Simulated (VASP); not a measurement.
Wanted: the native input for a VASP 6.6.1 run.

```
Task                   : single point
Functional             : r2SCAN
Potentials or basis    : VASP PAW PBE potentials, release 64 (Si, O)
Cutoff                 : 520 eV
k mesh                 : 4 × 4 × 6
Occupations            : gaussian, width 0.1 eV
Spin                   : no spin polarisation
Dipole correction      : no
Further INCAR settings : ALGO = Normal; EDIFF = 1e-06; NBANDS = 25
```

The system is SiO2.

```
Si O
1.0
     4.18650    0.00000    0.00000
     0.00000    4.18650    0.00000
     0.00000    0.00000    2.66840
Si O
2 4
Direct
  0.00000 0.00000 0.00000
  0.50000 0.50000 0.50000
  0.30590 0.30590 0.00000
  0.19410 0.80590 0.50000
  0.69410 0.69410 0.00000
  0.80590 0.19410 0.50000
```

These files were run (other wordings do the same):

POSCAR

```
SiO2
1.0
    4.1865000000      0.0000000000      0.0000000000
    0.0000000000      4.1865000000      0.0000000000
    0.0000000000      0.0000000000      2.6684000000
Si O
2 4
Direct
    0.0000000000      0.0000000000      0.0000000000
    0.5000000000      0.5000000000      0.5000000000
    0.3059000000      0.3059000000      0.0000000000
    0.1941000000      0.8059000000      0.5000000000
    0.6941000000      0.6941000000      0.0000000000
    0.8059000000      0.1941000000      0.5000000000
```

INCAR.step1

```
SYSTEM = SiO2
PREC = Accurate
ENCUT = 520
ISMEAR = 0
SIGMA = 0.1
LREAL = .False.
LASPH = .True.
NELM = 80
NBANDS = 25
GGA = PE
ALGO = Normal
EDIFF = 1E-4
LWAVE = .True.
LCHARG = .False.
```

INCAR.step2

```
SYSTEM = SiO2
PREC = Accurate
ENCUT = 520
EDIFF = 1E-6
ISMEAR = 0
SIGMA = 0.1
LREAL = .False.
LASPH = .True.
NELM = 80
ALGO = Normal
ISIF = 2
LWAVE = .False.
LCHARG = .False.
METAGGA = R2SCAN
LMIXTAU = .True.
NBANDS = 25
ISTART = 1
```

KPOINTS

```
regular mesh
0
Gamma
  4 4 6
  0 0 0
```

Potentials or basis: VASP PAW PBE potentials, release 64 (Si, O).

Command:

```sh
$ cat potpaw_PBE.64/Si/POTCAR potpaw_PBE.64/O/POTCAR > POTCAR
$ cp INCAR.step1 INCAR
$ mpirun -np 1 vasp_std > vasp.out
$ cp INCAR.step2 INCAR
$ mpirun -np 1 vasp_std > vasp.out
```

It gave:

```json
{
 "Pressure": "0.1 GPa",
 "Largest force": "0.025 eV/Å",
 "Band gap on the k mesh": "6.49 eV"
}
```

Caveat: the PAW data sets were made with another functional, which shifts forces and pressure a little.

Wall time 100 s on 1 thread of AMD EPYC 7R43 64-Core Processor (Zen 3), with other jobs on the host, peak memory 0.13 GiB.
